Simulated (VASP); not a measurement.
Write the native input for VASP 6.6.1 that does the following.

```
Task                   : relaxation of cell and atoms
Functional             : PBE
Potentials or basis    : VASP PAW PBE potentials, release 64 (Pb_d, O)
Cutoff                 : 600 eV
k mesh                 : 12 × 12 × 12
Occupations            : gaussian, width 0.01 eV
Spin                   : no spin polarisation
Dipole correction      : no
Further INCAR settings : ALGO = Normal; EDIFF = 1e-07; IBRION = 2; EDIFFG = -0.001; NSW = 80; ISIF = 3
```

The structure of PbO2 lies in POSCAR:

```
PbO2
1.0
    1.7229055308      0.9947199720      4.4559399160
   -1.7229055308      0.9947199720      4.4559399160
    0.0000000000     -1.9894399440      4.4559399160
Pb O
1 2
Direct
    0.0000000000      0.0000000000      0.0000000000
    0.2557609933      0.2557609933      0.2557609933
    0.7442390067      0.7442390067      0.7442390067
```

One way to write it, as run:

INCAR

```
SYSTEM = PbO2
ALGO = Normal
EDIFF = 1E-7
EDIFFG = -0.001
ENCUT = 600
GGA = PE
GGA_COMPAT = .False.
IBRION = 2
ISIF = 3
ISMEAR = 0
LASPH = .True.
LCHARG = .False.
LREAL = .False.
LWAVE = .False.
NELM = 120
NELMIN = 4
NSW = 80
PREC = Accurate
SIGMA = 0.01
```

KPOINTS

```
k-points
0
Gamma
  12 12 12
  0 0 0
```

Potentials or basis: VASP PAW PBE potentials, release 64 (Pb_d, O).

Command:

```bash
$ cat potpaw_PBE.64/Pb_d/POTCAR potpaw_PBE.64/O/POTCAR > POTCAR
$ mpirun -np 1 vasp_std > vasp.out
```

Results of the run:

```yaml
Relaxed_volume: 14.92 Å³/atom
Relaxed_cell: a = 4.757 Å, b = 4.757 Å, c = 4.757 Å, α = 42.65°, β = 42.65°, γ = 42.65°
Space_group_after_relaxing_to_0.1_Å: R-3m (No. 166)
Energy_gained_by_relaxing: 0.5 meV/atom
Ionic_steps: 15
Pressure_after_relaxing: 0.0 GPa
Band_gap_on_the_k_mesh: zero (bands 13 and 14 overlap by 0.03 eV)
```

Caveat: semilocal functionals underestimate gaps, and a narrow one can read as zero; spin-orbit coupling is left out, which moves the levels of the heavy elements.

Run time: 43 min on 1 thread of Oxide Virtual Turin-like Processor, with other jobs on the host, peak memory 0.34 GiB.
